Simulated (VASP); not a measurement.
# K2S (Fm-3m) in VASP: settings compared

The runs below take K2S through single point, with PBE-based screened hybrid with 75 % exact exchange, PBE-based screened hybrid with 100 % exact exchange, HSE06.

Program: VASP 6.6.1. These are calculated values, not measurements. Logs are shortened: lines on timing, memory, paths and dates and some standing lists are left out, and cuts for length are marked.

## (1) The cell of the first run

The structure is cubic, space group Fm-3m (No. 225). The conventional cell has a = 7.405 Å, b = 7.405 Å, c = 7.405 Å, α = 90.00°, β = 90.00°, γ = 90.00°. Within 4.2 Å of K (site symmetry -43m) lie 4 S at 3.21 Å and 6 K at 3.70 Å. Within 4.2 Å of S (site symmetry m-3m) lie 8 K at 3.21 Å.

## (2) Single point, PBE-based screened hybrid with 75 % exact exchange

The input, POSCAR:

```
K2S
1.0
    0.0000000000      3.7027186978      3.7027186978
    3.7027186978      0.0000000000      3.7027186978
    3.7027186978      3.7027186978      0.0000000000
K S
2 1
Direct
    0.2500000000      0.2500000000      0.2500000000
    0.7500000000      0.7500000000      0.7500000000
    0.0000000000      0.0000000000      0.0000000000
```

The input, INCAR.step1:

```
SYSTEM = K2S
PREC = Accurate
ENCUT = 400
EDIFF = 1E-5
ISMEAR = 0
SIGMA = 0.01
LREAL = .False.
LASPH = .True.
NELM = 120
ALGO = Normal
ISIF = 2
LWAVE = .True.
NBANDS = 19
GGA = PE
GGA_COMPAT = .False.
```

The input, INCAR.step2:

```
SYSTEM = K2S
PREC = Accurate
ENCUT = 400
EDIFF = 1E-6
ISMEAR = 0
SIGMA = 0.01
LREAL = .False.
LASPH = .True.
NELM = 120
ALGO = Normal
ISIF = 2
LWAVE = .False.
LCHARG = .True.
GGA = PE
LHFCALC = .True.
AEXX = 0.75
HFSCREEN = 0.5
PRECFOCK = Normal
LELF = .True.
LVHAR = .True.
NBANDS = 19
ISTART = 1
GGA_COMPAT = .False.
```

The input, KPOINTS:

```
Automatic mesh
0
Gamma
  4 4 4
  0 0 0
```

Potentials or basis: VASP PAW PBE potentials, release 64 (K_sv, S).

On the command line:

```
> cat potpaw_PBE.64/K_sv/POTCAR potpaw_PBE.64/S/POTCAR > POTCAR
> cp INCAR.step1 INCAR
> mpirun -np 1 vasp_std > vasp.out
> cp INCAR.step2 INCAR
> mpirun -np 1 vasp_std > vasp.out
```

OUTCAR:

```text
SYSTEM = K2S
   PREC = Accurate
   ENCUT = 400
   EDIFF = 1E-6
   ISMEAR = 0
   LREAL = .False.
   LASPH = .True.
   NELM = 120
   ISIF = 2
   GGA = PE
   LHFCALC = .True.
   AEXX = 0.75
   HFSCREEN = 0.5
   PRECFOCK = Normal
   ISTART = 1

 ion  position               nearest neighbor table
   1  0.250  0.250  0.250-   3 3.21   3 3.21   3 3.21   3 3.21   2 3.70   2 3.70   2 3.70   2 3.70
                             2 3.70   2 3.70
   2  0.750  0.750  0.750-   3 3.21   3 3.21   3 3.21   3 3.21   1 3.70   1 3.70   1 3.70   1 3.70
                             1 3.70   1 3.70
   3  0.000  0.000  0.000-   2 3.21   2 3.21   2 3.21   1 3.21   2 3.21   1 3.21   1 3.21   1 3.21

  LATTYP: Found a face centered cubic cell.
 ALAT       =     7.4054373956

  Lattice vectors:

 A1 = (   0.0000000000,   3.7027186978,   3.7027186978)
 A2 = (   3.7027186978,   0.0000000000,   3.7027186978)
 A3 = (   3.7027186978,   3.7027186978,   0.0000000000)

Analysis of symmetry for initial positions (statically):
=====================================================================
 Subroutine PRICEL returns:
 Original cell was already a primitive cell.

 Routine SETGRP: Setting up the symmetry group for a
 face centered cubic supercell.

 Subroutine GETGRP returns: Found 48 space group operations
 (whereof 48 operations were pure point group operations)
 out of a pool of 48 trial point group operations.

The static configuration has the point symmetry O_h .

Analysis of symmetry for dynamics (positions and initial velocities):
=====================================================================
 Subroutine PRICEL returns:
 Original cell was already a primitive cell.

 Routine SETGRP: Setting up the symmetry group for a
 face centered cubic supercell.

 Subroutine GETGRP returns: Found 48 space group operations
 (whereof 48 operations were pure point group operations)
 out of a pool of 48 trial point group operations.

The dynamic configuration has the point symmetry O_h .

 Subroutine INISYM returns: Found 48 space group operations
 (whereof 48 operations are pure point group operations),
 and found     1 'primitive' translations

----------------------------------------------------------------------------------------

                                     Primitive cell

  volume of cell :     101.5295

  direct lattice vectors                    reciprocal lattice vectors
     0.000000000  3.702718698  3.702718698    -0.135035913  0.135035913  0.135035913
     3.702718698  0.000000000  3.702718698     0.135035913 -0.135035913  0.135035913
     3.702718698  3.702718698  0.000000000     0.135035913  0.135035913 -0.135035913

  length of vectors
     5.236435000  5.236435000  5.236435000     0.233889062  0.233889062  0.233889062

  position of ions in fractional coordinates (direct lattice)
     0.250000000  0.250000000  0.250000000
     0.750000000  0.750000000  0.750000000
     0.000000000  0.000000000  0.000000000

  ion indices of the primitive-cell ions
   primitive index   ion index
                 1           1
                 2           2
                 3           3

----------------------------------------------------------------------------------------

 KPOINTS: Automatic mesh

Automatic generation of k-mesh.
 Grid dimensions read from file:
 generate k-points for:    4    4    4

 Generating k-lattice:

  Cartesian coordinates                     Fractional coordinates (reciprocal lattice)
    -0.033758978  0.033758978  0.033758978     0.250000000  0.000000000  0.000000000
     0.033758978 -0.033758978  0.033758978     0.000000000  0.250000000  0.000000000
     0.033758978  0.033758978 -0.033758978     0.000000000  0.000000000  0.250000000

  Length of vectors
     0.058472266  0.058472266  0.058472266

  Shift w.r.t. Gamma in fractional coordinates (k-lattice)
     0.000000000  0.000000000  0.000000000

 Subroutine IBZKPT returns following result:
 ===========================================

 Found      8 irreducible k-points:

 Following reciprocal coordinates:
            Coordinates               Weight
  0.000000  0.000000  0.000000      1.000000
  0.250000  0.000000  0.000000      8.000000
  0.500000  0.000000  0.000000      4.000000
  0.250000  0.250000  0.000000      6.000000
  0.500000  0.250000  0.000000     24.000000
 -0.250000  0.250000  0.000000     12.000000
  0.500000  0.500000  0.000000      3.000000
 -0.250000  0.500000  0.250000      6.000000
   k-points           NKPTS =      8   k-points in BZ     NKDIM =     64   number of bands    NBANDS=     19
   number of dos      NEDOS =    301   number of ions     NIONS =      3
   total plane-waves  NPLWV =  46656
   dimension x,y,z NGX =    36 NGY =   36 NGZ =   36
   dimension x,y,z NGXF=    72 NGYF=   72 NGZF=   72
   ions per type =               2   1
   NGX,Y,Z   is equivalent  to a cutoff of  11.43, 11.43, 11.43 a.u.
   NGXF,Y,Z  is equivalent  to a cutoff of  22.86, 22.86, 22.86 a.u.
 SYSTEM =  K2S
   PREC   = accura    normal or accurate (medium, high low for compatibility)
   ISTART =      1    job   : 0-new  1-cont  2-samecut
   ICHARG =      0    charge: 1-file 2-atom 10-const
   ISPIN  =      1    spin polarized calculation?
   LNONCOLLINEAR =      F non collinear calculations
   LSORBIT =      F    spin-orbit coupling
   LASPH  =      T    aspherical Exc in radial PAW
   ENCUT  =  400.0 eV  29.40 Ry    5.42 a.u.   8.54  8.54  8.54*2*pi/ulx,y,z
   NELM   =    120;   NELMIN=  2; NELMDL=  0     # of ELM steps
   EDIFF  = 0.1E-05   stopping-criterion for ELM
   LREAL  =      F    real-space projection
   EDIFFG = 0.1E-04   stopping-criterion for IOM
   NSW    =      0    number of steps for IOM
   IBRION =     -1    ionic relax: 0-MD 1-quasi-New 2-CG
   NFREE  =      0    steps in history (QN), initial steepest desc. (CG)
   ISIF   =      2    stress and relaxation
   ISYM   =      3    0-nonsym 1-usesym 2-fastsym
   POTIM  = 0.5000    time-step for ionic-motion
   TEBEG  =    0.0;   TEEND  =   0.0 temperature during run
   PSTRESS=    0.0 pullay stress
   NELECT =      24.0000    total number of electrons
   NUPDOWN=      -1.0000    fix difference up-down
   EMIN   =  10.00;   EMAX   =-10.00  energy-range for DOS
   EFERMI =   0.00;   METHOD = LEGACY
   ISMEAR =     0;   SIGMA  =   0.01  broadening in eV -4-tet -1-fermi 0-gaus
   EFERMI_NEDOS =   21; number of points for ismear=-14 and -15
   IALGO  =     38    algorithm
   IMIX   =      1    mixing-type and parameters
     AMIX     =   0.40;   BMIX     =  1.00
     AMIX_MAG =   1.60;   BMIX_MAG =  1.00
  volume/ion in A,a.u.               =      33.84       228.38
  Fermi-wavevector in a.u.,A,eV,Ry     =   1.012235  1.912846 13.940787  1.024619
  Thomas-Fermi vector in A             =   2.145332
   LORBIT       =      0    0 simple, 1 ext, 2 COOP (PROOUT), +10 PAW based schemes
   GGA     = PE    functional components
   LHFCALC =     T    Hartree Fock is set to
   PRECFOCK=normal    Normal, Fast or Accurate (Low or Medium for compatibility)
   ENCUT4O =  -1.0   cutoff for four orbital integrals eV
   NKREDX  =     1    reduce k-point grid by
   NKREDY  =     1    reduce k-point grid by
   NKREDZ  =     1    reduce k-point grid by
   AEXX    =    0.7500 exact exchange contribution
   HFSCREEN=    0.5000 screening length (either q_TF or 0.3 A-1)
   HFSCREENC=   0.5000 screening length for correlation (either q_TF or 0.3 A-1)
   ENCUTFOCK=  -1.0 apply spherical cutoff to Coloumb kernel
   IVDW    =     0    specifies the selected vdW correction
   LEPSILON=     F    determine dielectric tensor
   LRPA    =     F    only Hartree local field effects (RPA)
 non-spin polarized calculation
 Gauss-broadening in eV      SIGMA  =   0.01
  energy-cutoff  :      400.00
  volume of cell :      101.53
 maximum number of plane-waves:      1859
 NGX is ok and might be reduce to    36

 number of electron      23.9999996 magnetization

 Free energy of the ion-electron system (eV)
  ---------------------------------------------------
  ext. energy  EPLUGINS =         0.00000000
  ---------------------------------------------------
  free energy    TOTEN  =       -11.75045868 eV

  energy without entropy =      -11.75045868  energy(sigma->0) =      -11.75045868

 E-fermi :  -1.3817     XC(G=0):  -4.8668

 val. band max:       -1.4257633902   @ k =   0.5000   0.5000   0.0000
 cond. band min:       2.2797420774   @ k =   0.0000   0.0000   0.0000
 fundamental gap:      3.7055054676
 Fermi energy:        -1.3816838410

 k-point     1 :       0.0000    0.0000    0.0000
  band No.  band energies     occupation
      1     -36.8367      2.00000
      2     -36.7549      2.00000
      3     -16.6444      2.00000
      4     -16.6444      2.00000
      5     -16.6444      2.00000
      6     -16.4145      2.00000
[... 11 lines left out ...]
     18       7.9166      0.00000
     19       8.6571      0.00000

 k-point     2 :       0.2500    0.0000    0.0000
  band No.  band energies     occupation
      1     -36.8241      2.00000
      2     -36.7663      2.00000
      3     -16.6410      2.00000
      4     -16.6148      2.00000
      5     -16.6148      2.00000
      6     -16.5065      2.00000
[... 11 lines left out ...]
     18       8.2799      0.00000
     19       8.2799      0.00000

 k-point     3 :       0.5000    0.0000    0.0000
  band No.  band energies     occupation
      1     -36.7946      2.00000
      2     -36.7945      2.00000
      3     -16.6746      2.00000
      4     -16.5530      2.00000
      5     -16.5444      2.00000
      6     -16.5444      2.00000
[... 11 lines left out ...]
     18       8.2336      0.00000
     19       8.4450      0.00000

 k-point     4 :       0.2500    0.2500    0.0000
  band No.  band energies     occupation
      1     -36.8221      2.00000
      2     -36.7677      2.00000
      3     -16.6762      2.00000
      4     -16.6762      2.00000
      5     -16.6631      2.00000
      6     -16.4977      2.00000
[... 11 lines left out ...]
     18       7.9403      0.00000
     19       8.2924      0.00000

 k-point     5 :       0.5000    0.2500    0.0000
  band No.  band energies     occupation
      1     -36.8039      2.00000
      2     -36.7847      2.00000
      3     -16.8064      2.00000
      4     -16.6668      2.00000
      5     -16.6566      2.00000
      6     -16.4356      2.00000
[... 11 lines left out ...]
     18       7.7666      0.00000
     19       8.8037      0.00000

 k-point     6 :      -0.2500    0.2500    0.0000
  band No.  band energies     occupation
      1     -36.8081      2.00000
      2     -36.7809      2.00000
      3     -16.7644      2.00000
      4     -16.6193      2.00000
      5     -16.5621      2.00000
      6     -16.5311      2.00000
[... 11 lines left out ...]
     18       7.7287      0.00000
     19       8.7002      0.00000

 k-point     7 :       0.5000    0.5000    0.0000
  band No.  band energies     occupation
      1     -36.8076      2.00000
      2     -36.7805      2.00000
      3     -16.8881      2.00000
      4     -16.7075      2.00000
      5     -16.7075      2.00000
      6     -16.3772      2.00000
[... 11 lines left out ...]
     18       7.9809      0.00000
     19       8.3212      0.00000

 k-point     8 :      -0.2500    0.5000    0.2500
  band No.  band energies     occupation
      1     -36.7941      2.00000
      2     -36.7941      2.00000
      3     -16.8665      2.00000
      4     -16.7308      2.00000
      5     -16.5451      2.00000
      6     -16.5451      2.00000
[... 11 lines left out ...]
     18       7.8421      0.00000
     19       8.4268      0.00000

------------------------ aborting loop because EDIFF is reached ----------------------------------------

  FORCE on cell =-STRESS in cart. coord.  units (eV):
  Direction    XX          YY          ZZ          XY          YZ          ZX
  --------------------------------------------------------------------------------------
  -------------------------------------------------------------------------------------
  Total       -0.1345118     -0.1345118     -0.1345118      0.0000000      0.0000000     -0.0000000
  in kB       -2.1226524     -2.1226524     -2.1226524      0.0000000      0.0000000     -0.0000000
  external PRESSURE =      -2.1226524 kB  Pullay stress =       0.0000000 kB

 VOLUME and BASIS-vectors are now :
 -----------------------------------------------------------------------------
  energy-cutoff  :      400.00
  volume of cell :      101.53
      direct lattice vectors                 reciprocal lattice vectors
     0.000000000  3.702718698  3.702718698    -0.135035913  0.135035913  0.135035913
     3.702718698  0.000000000  3.702718698     0.135035913 -0.135035913  0.135035913
     3.702718698  3.702718698  0.000000000     0.135035913  0.135035913 -0.135035913

 POSITION                                       TOTAL-FORCE (eV/Angst)
 -----------------------------------------------------------------------------------
      1.85136      1.85136      1.85136        -0.000000     -0.000000     -0.000000
      5.55408      5.55408      5.55408         0.000000      0.000000      0.000000
      0.00000      0.00000      0.00000        -0.000000      0.000000     -0.000000
 -----------------------------------------------------------------------------------
    total drift:                                0.000001      0.000002      0.000002

  FREE ENERGIE OF THE ION-ELECTRON SYSTEM (eV)
  ---------------------------------------------------
  free  energy   TOTEN  =       -11.7504586811 eV

  energy  without entropy=      -11.7504586811  energy(sigma->0) =      -11.75045868
```

It took 46 min on 1 thread of Oxide Virtual Turin-like, shared host; peak memory 0.29 GiB.

Results:

```yaml
Free_energy: -11.7505 eV
Pressure: -0.2 GPa
Band_gap_on_the_k_mesh: 3.71 eV (least direct gap 3.88 eV)
```

Levels at points of the mesh, in eV from the valence-band top:
| k point | band 9 | band 10 | band 11 | band 12 | band 13 | band 14 | band 15 | band 16 |
| --- | --- | --- | --- | --- | --- | --- | --- | --- |
| (0.00, 0.00, 0.00) | -11.95 | -0.17 | -0.17 | -0.17 | 3.71 | 7.24 | 7.24 | 9.34 |
| (0.50, 0.00, 0.00) | -11.71 | -0.59 | -0.06 | -0.06 | 6.11 | 6.50 | 7.41 | 7.41 |
| (0.50, 0.50, 0.00) | -11.65 | -0.72 | 0.00 | 0.00 | 4.82 | 6.95 | 8.31 | 8.70 |

Caveat: the PAW data sets were made with another functional, which shifts forces and pressure a little. A k mesh can miss the band edges.

(Continued in part 2 of 2.)
